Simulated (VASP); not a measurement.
A run of VASP 6.6.1 is set up as follows.

INCAR

```
PREC = Accurate ; ENCUT = 500
EDIFF = 1E-6 ; ISMEAR = -1
SIGMA = 0.1 ; LREAL = False
LASPH = True ; NELM = 120
ALGO = Normal ; ISIF = 2
LWAVE = False ; LCHARG = True
GGA = PS ; LELF = True
LVHAR = True ; NBANDS = 19
GGA_COMPAT = False
```

The input KPOINTS:

```
Automatic mesh
0
Gamma
  12 12 12
```

File POSCAR:

```
Cr
1.0
    0.0000000000      2.4726933190      2.4726933190
    2.4726933190      0.0000000000      2.4726933190
    2.4726933190      2.4726933190      0.0000000000
Cr
2
Direct
    0.1250000000      0.1250000000      0.1250000000
    0.8750000000      0.8750000000      0.8750000000
```

Potentials or basis: VASP PAW PBE potentials, release 64 (Cr_pv).

Launch:

```bash
$ cat potpaw_PBE.64/Cr_pv/POTCAR > POTCAR
$ mpirun -np 1 vasp_std > vasp.out
```

Predict the band gap on the k mesh.

zero (bands 12 and 13 overlap by 0.60 eV).

Estimate the pressure.

5.4 GPa.

Caveat: the cell stands under pressure; the PAW data sets were made with another functional, which shifts forces and pressure a little; the run has no spin polarisation. Spin polarisation is off, so any magnetic state and its effect on volume and gap are missing.

Run time: the PBEsol single point behind this (2 atoms in its input) took 36 s (wall time) on one MPI rank of Intel Xeon 8259CL. The host was shared, so the time is rough.
